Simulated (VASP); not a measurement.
# Mg109O107 (a cell with a defect) in VASP: single point with PBEsol

Aim: the single point of Mg109O107 (a cell with a defect) with PBEsol.

Everything below comes from runs of VASP 6.6.1. Logs are shortened: lines on timing, memory, paths and dates and some standing lists are left out, and cuts for length are marked.

## 1. The cell of the first run

The cell holds a defect, 216 atoms: a = 12.643 Å, b = 12.643 Å, c = 12.643 Å, α = 90.00°, β = 90.00°, γ = 90.00°.

## 2. Single point, PBEsol, collinear spin

INCAR

```
SYSTEM = Mg109O107
ALGO = Normal ; EDIFF = 1E-6
ENCUT = 520 ; GGA = PS
ISIF = 2 ; ISMEAR = -1
ISPIN = 2 ; LASPH = .TRUE.
LCHARG = .FALSE. ; LORBIT = 11
LREAL = Auto ; LUSENCCL = .FALSE.
LWAVE = .FALSE. ; MAGMOM = 0 0 0 0 0 0 0 0 0 0 0 0 0 0 0 0 0 0 0 0 0 0 0 0 0 0 0 0 0 0 0 0 0 0 0 0 0 0 0 0 0 0 0 0 0 0 0 0 0 0 0 0 0 0 0 0 0 0 0 0 0 0 0 0 0 0 0 0 0 0 0 0 0 0 0 0 0 0 0 0 0 0 0 0 0 0 0 0 0 0 0 0 0 0 0 0 0 0 0 0 0 0 0 0 0 0 0 0 0 0 0 0 0 0 0 0 0 0 0 0 0 0 0 0 0 0 0 0 0 0 0 0 0 0 0.143 0 0 0 0 0 0 0 0 0 0 0 0 0 0.143 0.143 0 0 0 0 0 0 0 0 0 0 0 0 0 0 0 0 0 0 0 0 0 0 0 0 0 0.143 0 0 0.143 0 0 0 0 0 0 0 0 0 0 0 0 0 0 0 0 0 0 0 0 0 0 0 0.143 0 0 0 0 0 0 0 0 0.143 0 0 0 0
NBANDS = 548 ; NELECT = 859.0
NELM = 150 ; PREC = Accurate
SIGMA = 0.05
```

KPOINTS

```
k-points
0
G
  1 1 1
  0 0 0
```

POSCAR

```
Mg109O107
1.0
   12.6432110000      0.0000000000      0.0000000000
    0.0000000000     12.6432110000      0.0000000000
    0.0000000000      0.0000000000     12.6432110000
O Mg
107 109
Direct
    0.1661330000      0.0001860000      0.0003120000
    0.1660430000      0.0003590000      0.3332040000
    0.1660080000      0.9994330000      0.6671710000
    0.1656170000      0.3334600000      0.0008630000
    0.1659420000      0.3336100000      0.3328390000
    0.1637580000      0.3327080000      0.6689460000
[... 208 lines left out ...]
    0.6682600000      0.8358980000      0.5000940000
    0.6671060000      0.8343340000      0.8340690000
```

Potentials or basis: VASP PAW PBE potentials, release 64 (O, Mg).

Launch:

```console
cat potpaw_PBE.64/O/POTCAR potpaw_PBE.64/Mg/POTCAR > POTCAR
mpirun -np 1 vasp_gam > vasp.out
```

OUTCAR:

```text
SYSTEM = Mg109O107
   EDIFF = 1E-6
   ENCUT = 520
   GGA = PS
   ISIF = 2
   ISMEAR = -1
   ISPIN = 2
   LASPH = .TRUE.
   LORBIT = 11
   LREAL = Auto
   NELECT = 859.0
   NELM = 150
   PREC = Accurate

 ion  position               nearest neighbor table
   1  0.166  0.000  0.000- 163 2.10 136 2.10 142 2.10 165 2.10 117 2.10 108 2.10
   2  0.166  0.000  0.333- 143 2.10 137 2.10 109 2.10 118 2.11 163 2.11 164 2.11
   3  0.166  0.999  0.667- 138 2.10 119 2.10 144 2.10 110 2.11 165 2.11 164 2.11
   4  0.166  0.333  0.001- 168 2.09 166 2.10 111 2.10 120 2.10 136 2.11 139 2.11
   5  0.166  0.334  0.333- 112 2.09 166 2.10 121 2.11 140 2.11 137 2.11 167 2.12
   6  0.164  0.333  0.669- 122 2.04 113 2.08 168 2.11 138 2.12 141 2.12 167 2.13
   7  0.166  0.667  1.000- 169 2.10 123 2.10 171 2.10 114 2.10 139 2.11 142 2.11
   8  0.166  0.668  0.333- 124 2.07 115 2.09 143 2.11 140 2.11 169 2.11 170 2.12
   9  0.167  0.667  0.667- 116 2.10 141 2.10 144 2.10 125 2.11 170 2.11 171 2.11
  10  0.500  0.000  0.001- 174 2.09 151 2.09 172 2.09 145 2.10 126 2.11 117 2.12
  11  0.500  0.000  0.333- 152 2.08 146 2.10 172 2.11 127 2.11 118 2.11 173 2.12
  12  0.500  0.997  0.668- 147 2.03 153 2.08 174 2.12 119 2.12 128 2.12 173 2.12
  13  0.500  0.333  0.000- 177 2.06 175 2.07 145 2.12 129 2.12 120 2.12 148 2.12
  14  0.501  0.339  0.330- 135 1.99 175 2.10 121 2.14 146 2.19 130 2.19 149 2.34 176 2.64
  15  0.497  0.325  0.680- 176 1.92 177 2.00 147 2.11 131 2.14 122 2.19 150 2.19
  16  0.500  0.668  0.998- 178 2.04 180 2.08 151 2.11 148 2.12 132 2.12 123 2.12
  17  0.499  0.675  0.325- 149 1.96 152 2.04 178 2.10 133 2.13 124 2.14 179 2.18
[... 130 lines left out ...]
 128  0.667  0.999  0.667-  54 2.09  21 2.10  75 2.11  74 2.11  48 2.12  12 2.12 147 2.91 215 2.96
                           162 2.96 216 2.97 183 2.97 156 2.98 182 2.98 209 2.98 153 2.99 210 2.99
 129  0.667  0.334  1.000-  78 2.09  76 2.09  22 2.10  46 2.11  49 2.11  13 2.12 177 2.95 186 2.96
                           211 2.96 210 2.97 175 2.97 213 2.97 154 2.98 184 2.98 208 2.98 157 2.98
 130  0.674  0.329  0.326-  23 2.03  76 2.03  47 2.04  50 2.16  77 2.18  14 2.19 135 2.52 184 2.88
                           155 2.89 208 2.89 158 2.99 211 2.99 185 3.01 175 3.01 209 3.01 146 3.02
 131  0.666  0.334  0.667-  78 2.11  48 2.11  24 2.11  51 2.13  77 2.14  15 2.14 150 2.96 213 2.98
                           156 2.98 186 2.99 209 2.99 210 2.99 185 3.01 177 3.01 159 3.04 147 3.06
 132  0.667  0.668  0.999-  81 2.09  25 2.10  52 2.10  49 2.11  79 2.12  16 2.12 178 2.93 211 2.96
                           216 2.96 189 2.97 213 2.97 160 2.97 157 2.98 187 2.98 180 2.98 214 2.99
 133  0.667  0.669  0.333-  53 2.09  79 2.11  26 2.11  80 2.13  17 2.13  50 2.16 179 2.95 149 2.97
                           214 2.97 161 2.97 212 2.97 187 2.98 215 2.98 152 2.99 211 3.02 158 3.02
 134  0.667  0.671  0.670-  54 2.07  81 2.07  18 2.11  27 2.12  80 2.13  51 2.14 212 2.76 216 2.93
                           153 2.94 180 2.95 162 2.96 189 2.96 213 2.99 215 2.99 179 3.02 150 3.05
 135  0.553  0.432  0.446-  14 1.99  77 2.00  50 2.13 176 2.27 149 2.28 212 2.28 130 2.52 203 3.00
                           150 3.01 179 3.12 121 3.37 131 3.38 133 3.62
 136  0.166  0.166  0.001-   1 2.10  82 2.10  28 2.10  84 2.11  37 2.11   4 2.11 201 2.96 168 2.96
                           163 2.97 190 2.97 108 2.97 120 2.97 166 2.97 199 2.98 117 2.98 192 2.98
 137  0.165  0.167  0.333-  29 2.09  82 2.10   2 2.10   5 2.11  83 2.12  38 2.13 200 2.91 112 2.96
                           190 2.96 109 2.97 163 2.97 166 2.97 167 2.98 199 2.98 191 2.98 121 2.99
 138  0.165  0.165  0.668-  30 2.09   3 2.10  84 2.10   6 2.12  83 2.12  39 2.13 200 2.93 122 2.93
                           110 2.95 192 2.96 165 2.97 113 2.97 191 2.98 167 2.98 119 2.99 201 2.99
 139  0.165  0.501  0.999-  87 2.09  31 2.09  85 2.10   7 2.11  40 2.11   4 2.11 202 2.90 195 2.94
                           168 2.96 193 2.97 204 2.97 114 2.97 171 2.97 111 2.98 169 2.98 120 2.99
 140  0.166  0.500  0.332-  32 2.09  41 2.09  85 2.11   5 2.11   8 2.11  86 2.12 194 2.95 193 2.97
                           115 2.97 112 2.97 166 2.98 121 2.98 169 2.99 203 2.99 202 2.99 170 2.99
 141  0.166  0.500  0.668-  33 2.08  87 2.10   9 2.10  42 2.10  86 2.12   6 2.12 122 2.92 194 2.95
                           116 2.97 195 2.97 171 2.97 203 2.98 204 2.98 125 2.98 113 2.98 170 2.99
 142  0.166  0.834  1.000-   1 2.10  34 2.10  90 2.10  88 2.11   7 2.11  43 2.11 165 2.96 169 2.97
                           205 2.97 198 2.97 123 2.97 114 2.97 117 2.97 108 2.98 196 2.98 207 2.98
 143  0.166  0.834  0.333-   2 2.10  35 2.10  88 2.10  44 2.11   8 2.11  89 2.11 124 2.93 164 2.96
                           115 2.96 118 2.97 197 2.97 109 2.97 163 2.97 196 2.97 169 2.98 205 2.98
 144  0.167  0.833  0.667-   3 2.10  90 2.10  36 2.10   9 2.10  45 2.11  89 2.11 119 2.95 116 2.96
[... 49 lines left out ...]
 169  0.166  0.668  0.166-   7 2.10  88 2.10  61 2.10   8 2.11  70 2.11  85 2.11 202 2.95 124 2.96
                           114 2.97 115 2.97 142 2.97 196 2.97 193 2.98 205 2.98 123 2.98 143 2.98
 170  0.167  0.667  0.500-  62 2.08  89 2.10  71 2.11   9 2.11   8 2.12  86 2.12 194 2.95 124 2.95
                           206 2.96 125 2.98 144 2.98 116 2.98 197 2.98 115 2.98 203 2.99 141 2.99
 171  0.167  0.667  0.833-  90 2.10   7 2.10  63 2.10   9 2.11  72 2.11  87 2.11 116 2.96 123 2.96
                           144 2.97 207 2.97 141 2.97 204 2.97 195 2.97 139 2.97 198 2.98 142 2.98
 172  0.500  0.001  0.166-  96 2.08  10 2.09  11 2.11  64 2.11  91 2.11  73 2.11 152 2.95 145 2.95
                           208 2.97 146 2.98 117 2.98 199 2.98 126 2.98 118 2.98 205 2.98 151 2.98
 173  0.500  0.997  0.500-  92 2.02  97 2.07  74 2.12  11 2.12  12 2.12  65 2.12 152 2.95 215 2.95
                           153 2.95 206 2.96 127 2.99 119 2.99 128 2.99 118 2.99 209 3.01 146 3.01
 174  0.500  0.998  0.836-  98 2.08  10 2.09  93 2.09  66 2.11  75 2.11  12 2.12 147 2.85 151 2.91
                           216 2.96 126 2.97 207 2.97 117 2.97 145 2.98 153 2.98 201 3.00 119 3.00
 175  0.500  0.334  0.164-  13 2.07  14 2.10  91 2.10  67 2.11  76 2.12  94 2.14 145 2.96 120 2.96
                           129 2.97 149 2.98 199 2.99 148 2.99 208 2.99 211 3.00 130 3.01 121 3.01
 176  0.468  0.300  0.532-  92 1.88  15 1.92  68 1.93 135 2.27 122 2.59 147 2.59 200 2.60  77 2.64
                            14 2.64 209 3.05 146 3.05 131 3.06 150 3.06 203 3.07 121 3.07
 177  0.499  0.332  0.838-  15 2.00  13 2.06  78 2.12  93 2.12  95 2.13  69 2.13 148 2.94 145 2.94
                           129 2.95 120 2.95 210 2.97 201 2.98 147 3.00 150 3.00 204 3.00 131 3.01
 178  0.500  0.674  0.159-  16 2.04  96 2.05  17 2.10  79 2.11  70 2.11  94 2.17 149 2.68 151 2.87
[... 173 lines left out ...]
   ENCUT  =  520.0 eV  38.22 Ry    6.18 a.u.  23.51 23.51 23.51*2*pi/ulx,y,z
   NELM   =    150;   NELMIN=  2; NELMDL= -5     # of ELM steps
   EDIFF  = 0.1E-05   stopping-criterion for ELM
   LREAL  =      T    real-space projection
   EDIFFG = 0.1E-04   stopping-criterion for IOM
   NSW    =      0    number of steps for IOM
   IBRION =     -1    ionic relax: 0-MD 1-quasi-New 2-CG
   NFREE  =      0    steps in history (QN), initial steepest desc. (CG)
   ISIF   =      2    stress and relaxation
   ISYM   =      2    0-nonsym 1-usesym 2-fastsym
   POTIM  = 0.5000    time-step for ionic-motion
   TEBEG  =    0.0;   TEEND  =   0.0 temperature during run
   PSTRESS=    0.0 pullay stress
   NELECT =     859.0000    total number of electrons
   NUPDOWN=      -1.0000    fix difference up-down
   EMIN   =  10.00;   EMAX   =-10.00  energy-range for DOS
   EFERMI =   0.00;   METHOD = LEGACY
   ISMEAR =    -1;   SIGMA  =   0.05  broadening in eV -4-tet -1-fermi 0-gaus
   EFERMI_NEDOS =   21; number of points for ismear=-14 and -15
   IALGO  =     38    algorithm
   IMIX   =      4    mixing-type and parameters
     AMIX     =   0.40;   BMIX     =  1.00
     AMIX_MAG =   1.60;   BMIX_MAG =  1.00
  volume/ion in A,a.u.               =       9.36        63.14
  Fermi-wavevector in a.u.,A,eV,Ry     =   1.230878  2.326023 20.613666  1.515062
  Thomas-Fermi vector in A             =   2.365710
   LORBIT       =     11    0 simple, 1 ext, 2 COOP (PROOUT), +10 PAW based schemes
   GGA     = PS    functional components
   LHFCALC =     F    Hartree Fock is set to
   AEXX    =    0.0000 exact exchange contribution
   IVDW    =     0    specifies the selected vdW correction
   LEPSILON=     F    determine dielectric tensor
   LRPA    =     F    only Hartree local field effects (RPA)
 spin polarized calculation
  energy-cutoff  :      520.00
  volume of cell :     2021.03
 maximum number of plane-waves:     27218
 NGX is ok and might be reduce to    96

 number of electron     858.9999830 magnetization       0.8689133

 Free energy of the ion-electron system (eV)
  ---------------------------------------------------
  ext. energy  EPLUGINS =         0.00000000
  ---------------------------------------------------
  free energy    TOTEN  =     -1339.63938787 eV

  energy without entropy =    -1339.59523669  energy(sigma->0) =    -1339.61731228

 E-fermi :   7.6906     XC(G=0): -11.3006

 val. band max:        7.5970611734   @ k =   0.0000   0.0000   0.0000
 cond. band min:       7.8213348831   @ k =   0.0000   0.0000   0.0000
 fundamental gap:      0.2242737097
 Fermi energy:         7.6906401971

 spin component 1

 k-point     1 :       0.0000    0.0000    0.0000
  band No.  band energies     occupation
      1     -14.1533      1.00000
      2     -13.8315      1.00000
      3     -13.8181      1.00000
      4     -13.7992      1.00000
      5     -13.7640      1.00000
      6     -13.7622      1.00000
[... 433 lines left out ...]
    440      10.4242      0.00000
    441      10.4345      0.00000
 Fermi energy:         7.6906401971

 spin component 2

 k-point     1 :       0.0000    0.0000    0.0000
  band No.  band energies     occupation
      1     -14.1475      1.00000
      2     -13.8224      1.00000
      3     -13.8148      1.00000
      4     -13.7907      1.00000
      5     -13.7605      1.00000
      6     -13.7580      1.00000
[... 433 lines left out ...]
    440      10.4647      0.00000
    441      10.4711      0.00000
 [bands above 441 left out]

------------------------ aborting loop because EDIFF is reached ----------------------------------------

  FORCE on cell =-STRESS in cart. coord.  units (eV):
  Direction    XX          YY          ZZ          XY          YZ          ZX
  --------------------------------------------------------------------------------------
  -------------------------------------------------------------------------------------
  Total       11.9124585     10.4087353     11.9427754      5.1429459     -5.3937880      0.5977572
  in kB        9.4436488      8.2515662      9.4676826      4.0770908     -4.2759469      0.4738744
  external PRESSURE =       9.0542992 kB  Pullay stress =       0.0000000 kB

 VOLUME and BASIS-vectors are now :
 -----------------------------------------------------------------------------
  energy-cutoff  :      520.00
  volume of cell :     2021.03
      direct lattice vectors                 reciprocal lattice vectors
    12.643211000  0.000000000  0.000000000     0.079093831  0.000000000  0.000000000
     0.000000000 12.643211000  0.000000000     0.000000000  0.079093831  0.000000000
     0.000000000  0.000000000 12.643211000     0.000000000  0.000000000  0.079093831

 POSITION                                       TOTAL-FORCE (eV/Angst)
 -----------------------------------------------------------------------------------
      2.10045      0.00235      0.00394        -0.001450      0.004860      0.001756
      2.09932      0.00454      4.21277         0.002977      0.007959      0.003251
      2.09887     12.63604      8.43518         0.004685      0.004935     -0.000358
      2.09393      4.21601      0.01091         0.005474      0.001666      0.004776
      2.09804      4.21790      4.20815         0.012950      0.003674      0.007744
      2.07043      4.20650      8.45763         0.017890      0.002528     -0.011818
[... 208 lines left out ...]
      8.44895     10.56843      6.32279         0.008077      0.011831      0.001356
      8.43436     10.54866     10.54531         0.002222      0.001431      0.003732
 -----------------------------------------------------------------------------------
    total drift:                               -0.090068      0.208703      0.068004

  FREE ENERGIE OF THE ION-ELECTRON SYSTEM (eV)
  ---------------------------------------------------
  free  energy   TOTEN  =     -1339.6393878660 eV

  energy  without entropy=    -1339.5952366916  energy(sigma->0) =    -1339.61731228

 total charge

# of ion       s       p       d       tot
------------------------------------------
    1        1.537   3.542   0.000   5.079
    2        1.537   3.540   0.000   5.078
    3        1.537   3.541   0.000   5.078
    4        1.537   3.543   0.000   5.080
    5        1.537   3.539   0.000   5.076
    6        1.538   3.546   0.000   5.084
[... 208 lines left out ...]
  215        0.151   0.184   0.082   0.417
  216        0.150   0.182   0.080   0.412
--------------------------------------------------
tot        181.261 398.807   8.725 588.792

 magnetization (x)

# of ion       s       p       d       tot
------------------------------------------
    1        0.000  -0.000   0.000   0.000
    2        0.000   0.000   0.000   0.000
    3        0.000   0.000   0.000   0.000
    4        0.000  -0.000   0.000   0.000
    5        0.000   0.000   0.000   0.000
    6        0.000   0.000   0.000   0.001
[... 208 lines left out ...]
  215        0.000   0.000   0.000   0.001
  216        0.000   0.000   0.000   0.000
--------------------------------------------------
tot          0.115   0.227   0.027   0.370
```

Run time: 10 min. Hardware: 1 × NVIDIA H100 80GB with 1 thread of AMD EPYC 7R13 (Zen 3), shared host; peak memory 2.7 GiB.

Results:

- Free energy: -1339.6394 eV
- Largest force: 0.117 eV/Å
- Net moment: 0.87 μB per cell
- Site moments: O +0.00, -0.00, +0.01, +0.03, +0.02 (each value once); Mg +0.00, +0.06, -0.00, +0.01, +0.07, +0.03 (each value once) μB
- Valence electrons inside the program's atomic spheres: O 5.08, 5.05, 5.09, 5.07, 5.06, 5.04, 5.10 (each value once); Mg 0.41, 0.39, 0.42, 0.43, 0.40, 0.58, 0.50, 0.56 (each value once)

Levels at points of the mesh, in eV from the Fermi level:
Spin up:
| k point | band 426 | band 427 | band 428 | band 429 | band 430 | band 431 | band 432 | band 433 | band 434 | band 435 |
| --- | --- | --- | --- | --- | --- | --- | --- | --- | --- | --- |
| (0.00, 0.00, 0.00) | -4.62 | -4.61 | -4.61 | -3.09 | -0.09 | 0.13 | 0.51 | 1.19 | 1.92 | 1.97 |
Spin down:
```tsv
k point	band 425	band 426	band 427	band 428	band 429	band 430	band 431	band 432	band 433	band 434
(0.00, 0.00, 0.00)	-4.91	-4.62	-4.61	-4.61	-2.79	0.13	0.57	0.67	1.31	1.94
```

Caveat: the k points lie up to 0.50 Å⁻¹ apart; the cell carries a net charge on a neutralising background, which shifts energy and pressure; the cell is charged against a uniform background, so pressure and absolute levels hang on convention; the PAW data sets were made with another functional, which shifts forces and pressure a little.
